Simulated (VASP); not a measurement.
Write the native input for VASP 6.6.1 that does the following.

```yaml
Task: single point
Functional: LDA
Potentials_or_basis: VASP PAW LDA potentials, release 64 (Ir)
Cutoff: 500 eV
k_mesh: 9 × 9 × 4
Occupations: gaussian, width 0.1 eV
Spin: no spin polarisation
Dipole_correction: no
Further_INCAR_settings: ALGO = Normal; EDIFF = 1e-06; NBANDS = 16
```

The structure of Ir lies in POSCAR:

```
Ir
1.0
    2.7181147090      0.0000000000      0.0000000000
   -1.3590573545      2.3539563884      0.0000000000
    0.0000000000      0.0000000000      4.4386813198
Ir
2
Direct
    0.3333333333      0.6666666667      0.2500000000
    0.6666666667      0.3333333333      0.7500000000
```

This isn't the form of Ir at room conditions, which is fcc.

These files were run (other wordings do the same):

INCAR

```
SYSTEM = Ir
PREC = Accurate
ENCUT = 500
EDIFF = 1E-6
ISMEAR = 0
SIGMA = 0.1
LREAL = .FALSE.
LASPH = .TRUE.
NELM = 120
ALGO = Normal
ISIF = 2
LWAVE = .FALSE.
LCHARG = .FALSE.
GGA = CA
NBANDS = 16
GGA_COMPAT = .FALSE.
```

KPOINTS

```
Automatic mesh
0
G
  9 9 4
  0 0 0
```

Potentials or basis: VASP PAW LDA potentials, release 64 (Ir).

Launch:

```sh
$ cat potpaw_LDA.64/Ir/POTCAR > POTCAR
$ mpirun -np 1 vasp_std > vasp.out
```

Results of the run:

* Pressure: -6.4 GPa
* Band gap on the k mesh: zero (bands 9 and 10 overlap by 3.09 eV)

Caveat: the cell stands under tension; spin-orbit coupling is left out, which moves the levels of the heavy elements.

Run time: 11 s on 1 thread of Intel Xeon 8481C, on a shared host, peak memory 0.14 GiB.
